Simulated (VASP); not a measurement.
# Re (P6_3/mmc) in VASP: relaxation of cell and atoms with LDA

Aim: the relaxation of cell and atoms of Re with LDA.

All numbers are computed with VASP 6.6.1; they aren't measurements. Logs are shortened: lines on timing, memory, paths and dates and some standing lists are left out, and cuts for length are marked.

## 1. The cell of the first run

The structure is hexagonal, space group P6_3/mmc (No. 194). The conventional cell has a = 2.738 Å, b = 2.738 Å, c = 4.415 Å, α = 90.00°, β = 90.00°, γ = 120.00°. Re (site symmetry -6m2) has 12 Re at 2.72 to 2.74 Å within 3.6 Å.

## 2. Relaxation of cell and atoms, LDA, target pressure 4 GPa, at which the enthalpy is minimised

INCAR

```
PREC     = Accurate       # precision mode
ENCUT    = 600            # plane-wave cutoff, eV
EDIFF    = 1E-7           # SCF threshold, eV
ISMEAR   = -1             # smearing method
SIGMA    = 0.08           # smearing width, eV
LREAL    = F              # projectors in reciprocal space
LASPH    = T              # aspherical terms in the spheres
NELM     = 120            # most SCF steps
ALGO     = Normal         # electronic algorithm
ISIF     = 3              # what is computed and relaxed
LWAVE    = F              # write WAVECAR
LCHARG   = F              # write CHGCAR
GGA      = CA             # functional
IBRION   = 2              # ionic algorithm
NSW      = 100            # ionic steps
EDIFFG   = -0.002         # ionic threshold
PSTRESS  = 40.0         
GGA_COMPAT= F            
NELMIN   = 4
```

KPOINTS

```
Automatic mesh
0
Gamma
  20 20 12
```

POSCAR

```
Re
1.0
    2.7381920783      0.0000000000      0.0000000000
   -1.3690960392      2.3713439003      0.0000000000
    0.0000000000      0.0000000000      4.4148608035
Re
2
Direct
    0.3333333333      0.6666666667      0.2500000000
    0.6666666667      0.3333333333      0.7500000000
```

Potentials or basis: VASP PAW LDA potentials, release 64 (Re).

Command:

```console
cat potpaw_LDA.64/Re/POTCAR > POTCAR
mpirun -np 1 vasp_std > vasp.out
```

OUTCAR:

```text
PREC = Accurate
   ENCUT = 600
   EDIFF = 1E-7
   ISMEAR = -1
   LREAL = F
   LASPH = T
   NELM = 120
   ISIF = 3
   GGA = CA
   IBRION = 2
   NSW = 100
   EDIFFG = -0.002
   PSTRESS = 40.0
   NELMIN = 4

 ion  position               nearest neighbor table
   1  0.333  0.667  0.250-   2 2.72   2 2.72   2 2.72   2 2.72   2 2.72   2 2.72
   2  0.667  0.333  0.750-   1 2.72   1 2.72   1 2.72   1 2.72   1 2.72   1 2.72

  LATTYP: Found a hexagonal cell.
 ALAT       =     2.7381920783
 C/A-ratio  =     1.6123269213

  Lattice vectors:

 A1 = (   2.7381920783,   0.0000000000,   0.0000000000)
 A2 = (  -1.3690960392,   2.3713439003,   0.0000000000)
 A3 = (   0.0000000000,   0.0000000000,   4.4148608035)

Analysis of symmetry for initial positions (statically):
=====================================================================
 Subroutine PRICEL returns:
 Original cell was already a primitive cell.

 Routine SETGRP: Setting up the symmetry group for a
 hexagonal supercell.

 Subroutine GETGRP returns: Found 24 space group operations
 (whereof 12 operations were pure point group operations)
 out of a pool of 24 trial point group operations.

The static configuration has the point symmetry D_3d.
 The point group associated with its full space group is D_6h.

Analysis of symmetry for dynamics (positions and initial velocities):
=====================================================================
 Subroutine PRICEL returns:
 Original cell was already a primitive cell.

 Routine SETGRP: Setting up the symmetry group for a
 hexagonal supercell.

 Subroutine GETGRP returns: Found 24 space group operations
 (whereof 12 operations were pure point group operations)
 out of a pool of 24 trial point group operations.

The dynamic configuration has the point symmetry D_3d.
 The point group associated with its full space group is D_6h.

 Subroutine INISYM returns: Found 24 space group operations
 (whereof 12 operations are pure point group operations),
 and found     1 'primitive' translations

----------------------------------------------------------------------------------------

                                     Primitive cell

  volume of cell :      28.6666

  direct lattice vectors                    reciprocal lattice vectors
     2.738192078  0.000000000  0.000000000     0.365204475  0.210850902  0.000000000
[... 101 lines left out ...]
   ISMEAR =    -1;   SIGMA  =   0.08  broadening in eV -4-tet -1-fermi 0-gaus
   EFERMI_NEDOS =   21; number of points for ismear=-14 and -15
   IALGO  =     38    algorithm
   IMIX   =      4    mixing-type and parameters
     AMIX     =   0.40;   BMIX     =  1.00
     AMIX_MAG =   1.60;   BMIX_MAG =  1.00
  volume/ion in A,a.u.               =      14.33        96.73
  Fermi-wavevector in a.u.,A,eV,Ry     =   1.289216  2.436265 22.613943  1.662078
  Thomas-Fermi vector in A             =   2.421122
   LORBIT       =      0    0 simple, 1 ext, 2 COOP (PROOUT), +10 PAW based schemes
   GGA     = CA    functional components
   LHFCALC =     F    Hartree Fock is set to
   AEXX    =    0.0000 exact exchange contribution
   IVDW    =     0    specifies the selected vdW correction
   LEPSILON=     F    determine dielectric tensor
   LRPA    =     F    only Hartree local field effects (RPA)
 conjugate gradient relaxation of ions
 non-spin polarized calculation
  energy-cutoff  :      600.00
  volume of cell :       28.67
 maximum number of plane-waves:       982
 NGX is ok and might be reduce to    24

--------------------------------------- Ionic step        1  -------------------------------------------

 number of electron      14.0000000 magnetization

 Free energy of the ion-electron system (eV)
  ---------------------------------------------------
  ext. energy  EPLUGINS =         0.00000000
  ---------------------------------------------------
  free energy    TOTEN  =       -27.54723738 eV

  energy without entropy =      -27.51400861  energy(sigma->0) =      -27.53062299

------------------------ aborting loop because EDIFF is reached ----------------------------------------

  FORCE on cell =-STRESS in cart. coord.  units (eV):
  Direction    XX          YY          ZZ          XY          YZ          ZX
  --------------------------------------------------------------------------------------
  -------------------------------------------------------------------------------------
  Total        0.3127958      0.3127958      0.2794132     -0.0000000     -0.0000000      0.0000000
  in kB       17.4821979     17.4821979     15.6164398     -0.0000000     -0.0000000      0.0000000
  external PRESSURE =     -23.1397214 kB  Pullay stress =      40.0000000 kB
[... 215 lines left out ...]
--------------------------------------- Ionic step        7  -------------------------------------------

 number of electron      14.0000000 magnetization

 Free energy of the ion-electron system (eV)
  ---------------------------------------------------
  ext. energy  EPLUGINS =         0.00000000
  ---------------------------------------------------
  free energy    TOTEN  =       -27.54445844 eV

  energy without entropy =      -27.51144572  energy(sigma->0) =      -27.52795208

 E-fermi :   8.2517     XC(G=0): -14.0129

 val. band max:        8.2408549556   @ k =   0.3500   0.2500   0.4167
 cond. band min:       8.2534841380   @ k =   0.3500   0.1500   0.3333
 fundamental gap:      0.0126291824
 Fermi energy:         8.2517091396

 k-point     1 :       0.0000    0.0000    0.0000
  band No.  band energies     occupation
      1      -1.7580      2.00000
      2       1.4100      2.00000
      3       6.5598      2.00000
      4       6.5598      2.00000
      5       6.5911      2.00000
      6       7.4458      1.99992
      7       7.4458      1.99992
      8       8.3984      0.27555
      9       8.3984      0.27555
     10       9.0918      0.00006
     11      11.7486      0.00000
[... 309 lines left out ...]
 k-point    24 :       0.2500    0.1000    0.0000
  band No.  band energies     occupation
      1       1.4553      2.00000
      2       3.0714      2.00000
      3       4.0176      2.00000
      4       4.9076      2.00000
      5       6.3407      2.00000
      6       6.5478      2.00000
      7       7.5769      1.99957
      8       9.2110      0.00001
      9      10.2222      0.00000
     10      11.1799      0.00000
     11      12.4709      0.00000

 [... further k-points ...]

------------------------ aborting loop because EDIFF is reached ----------------------------------------

  FORCE on cell =-STRESS in cart. coord.  units (eV):
  Direction    XX          YY          ZZ          XY          YZ          ZX
  --------------------------------------------------------------------------------------
  -------------------------------------------------------------------------------------
  Total        0.7148845      0.7148845      0.7130888     -0.0000000     -0.0000000      0.0000000
  in kB       40.1746925     40.1746925     40.0737799     -0.0000000     -0.0000000      0.0000000
  external PRESSURE =       0.1410550 kB  Pullay stress =      40.0000000 kB
[... 21 lines left out ...]
  energy  without entropy=      -27.5114457177  energy(sigma->0) =      -27.52795208

  enthalpy is  TOTEN    =       -26.8326825150 eV   P V=        0.7117759217

 reached required accuracy - stopping structural energy minimisation
```

It took 8.9 min on 1 thread of Oxide Virtual Turin-like, shared host; peak memory 0.21 GiB.

What came out:

| Quantity | Value |
| --- | --- |
| Free energy | -27.5445 eV |
| Relaxed volume | 14.25 Å³/atom |
| Relaxed cell | a = 2.733 Å, b = 2.733 Å, c = 4.406 Å, α = 90.00°, β = 90.00°, γ = 120.00° |
| Space group after relaxing (to 0.1 Å) | P6_3/mmc (No. 194) |
| Energy change on relaxing (the run minimises the enthalpy) | +1.4 meV/atom |
| Ionic steps | 7 |
| Pressure after relaxing | 4.0 GPa |
| Band gap on the k mesh | zero (bands 7 and 8 overlap by 3.67 eV) |

The path:
| step | energy change (eV) | largest force (eV/Å) | pressure (GPa) | volume (Å³) |
| --- | --- | --- | --- | --- |
| 1 | 0.0000 | 0.0000 | 1.69 | 28.67 |
| 2 | 0.0438 | 0.0000 | 15.19 | 27.82 |
| 3 | 0.0027 | 0.0000 | 3.98 | 28.51 |
| 4 | 0.0028 | 0.0000 | 4.01 | 28.51 |
| 5 | 0.0028 | 0.0000 | 4.01 | 28.51 |
| 6 | 0.0028 | 0.0000 | 4.01 | 28.51 |
| 7 | 0.0028 | 0.0000 | 4.01 | 28.51 |

Final structure:
```yaml
crystal:
  lattice:
    - [2.73348, 0.00000, 0.00000]
    - [-1.36674, 2.36726, 0.00000]
    - [0.00000, 0.00000, 4.40588]
  atoms:
    - { symbol: Re, position: [0.33333, 0.66667, 0.25000] }
    - { symbol: Re, position: [0.66667, 0.33333, 0.75000] }
```

Levels at points of the mesh, in eV from the Fermi level:
```
           k point  band 5  band 6  band 7  band 8  band 9  band 10
(0.00, 0.00, 0.00)   -1.66   -0.81   -0.81    0.15    0.15     0.84
(0.50, 0.00, 0.00)   -1.67   -1.39   -0.60    4.13    4.59     4.70
(0.00, 0.00, 0.50)   -1.83   -1.83   -1.83   -1.83    2.65     2.65
(0.50, 0.00, 0.50)    0.38    0.38    1.08    1.08    4.46     4.46
```

Caveat: the cell is relaxed towards a set pressure, so the run minimises the enthalpy, not the energy; spin-orbit coupling is left out, which moves the levels of the heavy elements. Zero-point motion and thermal expansion aren't in these numbers.
